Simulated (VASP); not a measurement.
Set up this calculation in VASP 6.6.1, as the native input.

```yaml
Task: single point
Functional: PBE
Potentials_or_basis: VASP PAW PBE potentials, release 64 (Zn, Se, O)
Cutoff: 600 eV
k_mesh: 3 × 3 × 3
Occupations: gaussian, width 0.15 eV
Spin: no spin polarisation
Dipole_correction: no
Further_INCAR_settings: ALGO = Normal; EDIFF = 1e-06; NBANDS = 46
```

The structure of Zn4SeO3 lies in POSCAR:

```
Zn4SeO3
1.0
    4.7768142045      0.0000000000      0.0000000000
    0.0000000000      4.7768142045      0.0000000000
    0.0000000000      0.0000000000      4.7768142045
Zn Se O
4 1 3
Direct
    0.0000000000      0.5000000000      0.5000000000
    0.5000000000      0.0000000000      0.5000000000
    0.5000000000      0.5000000000      0.0000000000
    0.5000000000      0.5000000000      0.5000000000
    0.0000000000      0.0000000000      0.0000000000
    0.5000000000      0.0000000000      0.0000000000
    0.0000000000      0.5000000000      0.0000000000
    0.0000000000      0.0000000000      0.5000000000
```

The cell was generated, and may not be a known phase.

The input as run:

INCAR

```
ALGO = Normal
EDIFF = 1E-6
ENCUT = 600
GGA = PE
GGA_COMPAT = F
ISIF = 2
ISMEAR = 0
LASPH = T
LCHARG = T
LELF = T
LREAL = F
LVHAR = T
LWAVE = F
NBANDS = 46
NELM = 120
PREC = Accurate
SIGMA = 0.15
```

KPOINTS

```
k-points
0
Gamma
  3 3 3
```

Potentials or basis: VASP PAW PBE potentials, release 64 (Zn, Se, O).

Run with:

```bash
$ cat potpaw_PBE.64/Zn/POTCAR potpaw_PBE.64/Se/POTCAR potpaw_PBE.64/O/POTCAR > POTCAR
$ mpirun -np 1 vasp_std > vasp.out
```

Results of the run:

```yaml
Pressure: -0.3 GPa
Band_gap_on_the_k_mesh: zero (bands 36 and 37 overlap by 0.86 eV)
```

Caveat: the k points lie up to 0.44 Å⁻¹ apart, too coarse for converged energies and pressures of a metal.

Run time: 83 s on 1 thread of Intel(R) Xeon(R) Processor (Emerald Rapids), with other jobs on the host, peak memory 0.25 GiB.
